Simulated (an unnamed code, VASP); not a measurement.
Two plane-wave programs on O

```
O
1.0
     2.56100    0.01280    0.01280
    -1.26941    2.21149    0.00469
     0.03288    0.03288    6.57500
O
4
Direct
  0.33333 0.66667 0.16100
  0.66667 0.33333 0.66100
  0.33333 0.66667 0.33900
  0.66667 0.33333 0.83900
```

Change from the starting cell: equal xy, yz and zx shear strains of +1 %, PAW files.

Alike in both runs: task electric field gradients; functional PBEsol; k mesh 13 × 13 × 5; occupations fermi-dirac, width 0.03 eV; no spin polarisation.

|  | VASP | unnamed code |
| --- | --- | --- |
| version | VASP 6.6.1 | unnamed code |
| potentials or method | VASP PAW PBE potentials, release 64 (O) | PAW with the unnamed code's default frozen-core files, scalar-relativistic |
| plane-wave cutoff (eV) | 520 | 420 |
| valence electrons in the cell | 24 | 24 |

|  | VASP | unnamed code | unnamed code less VASP |
| --- | --- | --- | --- |
| pressure (GPa) | 16.9 | 10.7 | -6.17 |
| traceless stress, the component that is largest in VASP (GPa) | 44.89 | 31.59 | -13.299 |
| rms of the force components (eV/Å) | 2.667 | 1.495 | -1.1712 |
| size of Vzz on the site where it differs most (V/Å²) | 110.8 | 110.1 | -0.71 |

VASP's potentials were made for PBE, not for PBEsol. Atom by atom the forces differ by 1.172 eV/Å (rms over components).

Noted on VASP's run: the standard files for N, O and F lose accuracy on very short bonds; spin is off for a triplet molecule.

Time and hardware:

|  | VASP | unnamed code |
| --- | --- | --- |
| wall time | not given | 3.4 s |
| run on | 1 core | 1 thread |
| processor | Intel Xeon Platinum 8259CL (Skylake/Cascade Lake) | AMD EPYC 9R45 (Zen 5) |
| launch command | `mpirun -np 1 vasp_std > vasp.out` | `dft run input.yaml --threads 1 --pin off --max-ram 4096MiB --backend cpu --events-out ev --progress --plain --runs-dir out` |

Each time is that of a single run on a host shared with other jobs, which can slow it. A run may also have computed things that aren't shown. The unnamed code was a development build.
